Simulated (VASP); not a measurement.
# I (R-3m) in VASP: single point with PBEsol

Aim: the single point of I with PBEsol.

Program: VASP 6.6.1. These are calculated values, not measurements. Logs are shortened: lines on timing, memory, paths and dates and some standing lists are left out, and cuts for length are marked.

**1. The cell of the first run**

It takes space group R-3m (No. 166, trigonal). Conventional cell: a = 6.375 Å, b = 6.375 Å, c = 7.866 Å, α = 90.00°, β = 90.00°, γ = 120.00°.

**2. Single point, PBEsol**

Contents of INCAR:

```
SYSTEM = I
PREC = Accurate ; ENCUT = 500
EDIFF = 1E-6 ; ISMEAR = -1
SIGMA = 0.1 ; LREAL = .False.
LASPH = .True. ; NELM = 120
ALGO = Normal ; ISIF = 2
LWAVE = .False. ; LCHARG = .False.
GGA = PS ; NBANDS = 10
GGA_COMPAT = .False.
```

Contents of KPOINTS:

```
regular mesh
0
Gamma
  4 4 4
  0 0 0
```

Contents of POSCAR:

```
I
1.0
    3.1877289300      1.8404361500      2.6221107200
   -3.1877289300      1.8404361500      2.6221107200
    0.0000000000     -3.6808723100      2.6221107200
I
1
Direct
    0.0010502000      0.0010502000      0.0010502000
```

Potentials or basis: VASP PAW PBE potentials, release 64 (I).

Started as:

```sh
$ cat potpaw_PBE.64/I/POTCAR > POTCAR
$ mpirun -np 1 vasp_std > vasp.out
```

OUTCAR:

```text
SYSTEM = I
   PREC = Accurate
   ENCUT = 500
   EDIFF = 1E-6
   ISMEAR = -1
   LREAL = .False.
   LASPH = .True.
   NELM = 120
   ISIF = 2
   GGA = PS

 ion  position               nearest neighbor table
   1  0.001  0.001  0.001-

  LATTYP: Found a trigonal (rhomboedric) cell.
 ALAT       =     4.5193235756
 COS(alpha) =     0.0049477431

  Lattice vectors:

 A1 = (   3.1877289300,   1.8404361500,   2.6221107200)
 A2 = (  -3.1877289300,   1.8404361500,   2.6221107200)
 A3 = (   0.0000000000,  -3.6808723100,   2.6221107200)

Analysis of symmetry for initial positions (statically):
=====================================================================
 Subroutine PRICEL returns:
 Original cell was already a primitive cell.

 Routine SETGRP: Setting up the symmetry group for a
 trigonal (rhombohedral) supercell.

 Subroutine GETGRP returns: Found 12 space group operations
 (whereof  6 operations were pure point group operations)
 out of a pool of 12 trial point group operations.

The static configuration has the point symmetry C_3v.
 The point group associated with its full space group is D_3d.

Analysis of symmetry for dynamics (positions and initial velocities):
=====================================================================
 Subroutine PRICEL returns:
 Original cell was already a primitive cell.

 Routine SETGRP: Setting up the symmetry group for a
 trigonal (rhombohedral) supercell.

 Subroutine GETGRP returns: Found 12 space group operations
 (whereof  6 operations were pure point group operations)
 out of a pool of 12 trial point group operations.

The dynamic configuration has the point symmetry C_3v.
 The point group associated with its full space group is D_3d.

 Subroutine INISYM returns: Found 12 space group operations
 (whereof  6 operations are pure point group operations),
 and found     1 'primitive' translations

----------------------------------------------------------------------------------------

                                     Primitive cell

  volume of cell :      92.3006

  direct lattice vectors                    reciprocal lattice vectors
     3.187728930  1.840436150  2.622110720     0.156851480  0.090558244  0.127124050
    -3.187728930  1.840436150  2.622110720    -0.156851480  0.090558244  0.127124050
     0.000000000 -3.680872310  2.622110720     0.000000000 -0.181116488  0.127124049

  length of vectors
[... 72 lines left out ...]
   IBRION =     -1    ionic relax: 0-MD 1-quasi-New 2-CG
   NFREE  =      0    steps in history (QN), initial steepest desc. (CG)
   ISIF   =      2    stress and relaxation
   ISYM   =      2    0-nonsym 1-usesym 2-fastsym
   POTIM  = 0.5000    time-step for ionic-motion
   TEBEG  =    0.0;   TEEND  =   0.0 temperature during run
   PSTRESS=    0.0 pullay stress
   NELECT =       7.0000    total number of electrons
   NUPDOWN=      -1.0000    fix difference up-down
   EMIN   =  10.00;   EMAX   =-10.00  energy-range for DOS
   EFERMI =   0.00;   METHOD = LEGACY
   ISMEAR =    -1;   SIGMA  =   0.10  broadening in eV -4-tet -1-fermi 0-gaus
   EFERMI_NEDOS =   21; number of points for ismear=-14 and -15
   IALGO  =     38    algorithm
   IMIX   =      4    mixing-type and parameters
     AMIX     =   0.40;   BMIX     =  1.00
     AMIX_MAG =   1.60;   BMIX_MAG =  1.00
  volume/ion in A,a.u.               =      92.30       622.88
  Fermi-wavevector in a.u.,A,eV,Ry     =   0.692957  1.309498  6.533366  0.480189
  Thomas-Fermi vector in A             =   1.775035
   LORBIT       =      0    0 simple, 1 ext, 2 COOP (PROOUT), +10 PAW based schemes
   GGA     = PS    functional components
   LHFCALC =     F    Hartree Fock is set to
   AEXX    =    0.0000 exact exchange contribution
   IVDW    =     0    specifies the selected vdW correction
   LEPSILON=     F    determine dielectric tensor
   LRPA    =     F    only Hartree local field effects (RPA)
 non-spin polarized calculation
  energy-cutoff  :      500.00
  volume of cell :       92.30
 maximum number of plane-waves:      2364
 NGX is ok and might be reduce to    36
   NGX = 17   NGY = 17   NGZ = 17

 number of electron       7.0000001 magnetization

 Free energy of the ion-electron system (eV)
  ---------------------------------------------------
  ext. energy  EPLUGINS =         0.00000000
  ---------------------------------------------------
  free energy    TOTEN  =        -0.63658124 eV

  energy without entropy =       -0.52373083  energy(sigma->0) =       -0.58015603

 E-fermi :  -2.9631     XC(G=0):  -5.2027

 val. band max:       -3.0045561536   @ k =   0.0000   0.0000   0.0000
 cond. band min:      -2.9553224946   @ k =   0.2500   0.0000   0.0000
 fundamental gap:      0.0492336590
 Fermi energy:        -2.9630908694

 k-point     1 :       0.0000    0.0000    0.0000
  band No.  band energies     occupation
      1     -13.9066      2.00000
      2      -3.0093      1.22681
      3      -3.0093      1.22681
      4      -3.0046      1.20441
      5       2.2621      0.00000
      6       4.9256      0.00000
      7       4.9256      0.00000
      8       9.4836      0.00000
      9       9.4836      0.00000
     10       9.4951      0.00000
[... 144 lines left out ...]
 k-point    13 :       0.5000    0.5000    0.5000
  band No.  band energies     occupation
      1     -13.6605      2.00000
      2      -3.7034      1.99878
      3      -3.6925      1.99864
      4      -3.6925      1.99864
      5       4.4864      0.00000
      6       4.5205      0.00000
      7       4.5205      0.00000
      8       6.7742      0.00000
      9      10.0561      0.00000
     10      10.1056      0.00000

------------------------ aborting loop because EDIFF is reached ----------------------------------------

  FORCE on cell =-STRESS in cart. coord.  units (eV):
  Direction    XX          YY          ZZ          XY          YZ          ZX
  --------------------------------------------------------------------------------------
  -------------------------------------------------------------------------------------
  Total       -1.0019068     -1.0019068     -1.0185168      0.0000000      0.0000000      0.0000000
  in kB      -17.3913574    -17.3913573    -17.6796792      0.0000000      0.0000000      0.0000000
  external PRESSURE =     -17.4874646 kB  Pullay stress =       0.0000000 kB

 VOLUME and BASIS-vectors are now :
 -----------------------------------------------------------------------------
  energy-cutoff  :      500.00
  volume of cell :       92.30
      direct lattice vectors                 reciprocal lattice vectors
     3.187728930  1.840436150  2.622110720     0.156851480  0.090558244  0.127124050
    -3.187728930  1.840436150  2.622110720    -0.156851480  0.090558244  0.127124050
     0.000000000 -3.680872310  2.622110720     0.000000000 -0.181116488  0.127124049

 POSITION                                       TOTAL-FORCE (eV/Angst)
 -----------------------------------------------------------------------------------
      0.00000     -0.00000      0.00826         0.000000     -0.000000      0.000000
 -----------------------------------------------------------------------------------
    total drift:                                0.000000      0.000000      0.000001

  FREE ENERGIE OF THE ION-ELECTRON SYSTEM (eV)
  ---------------------------------------------------
  free  energy   TOTEN  =        -0.6365812353 eV

  energy  without entropy=       -0.5237308259  energy(sigma->0) =       -0.58015603
```

Wall time 17 s (1 thread of Intel Xeon 8259CL, shared host); peak memory 0.2 GiB.

Results:

```yaml
Free_energy: -0.6366 eV
Pressure: -1.7 GPa
Band_gap_on_the_k_mesh: zero (an odd number of electrons rules out a gap without spin polarisation)
```

Caveat: the PAW data sets were made with another functional, which shifts forces and pressure a little; spin-orbit coupling is left out, which moves the levels of the heavy elements; an odd number of electrons without spin polarisation forces a metal; a magnetic or distorted state may lie lower.

The gap in the log of VASP goes by the Fermi energy; the results here count the filled bands.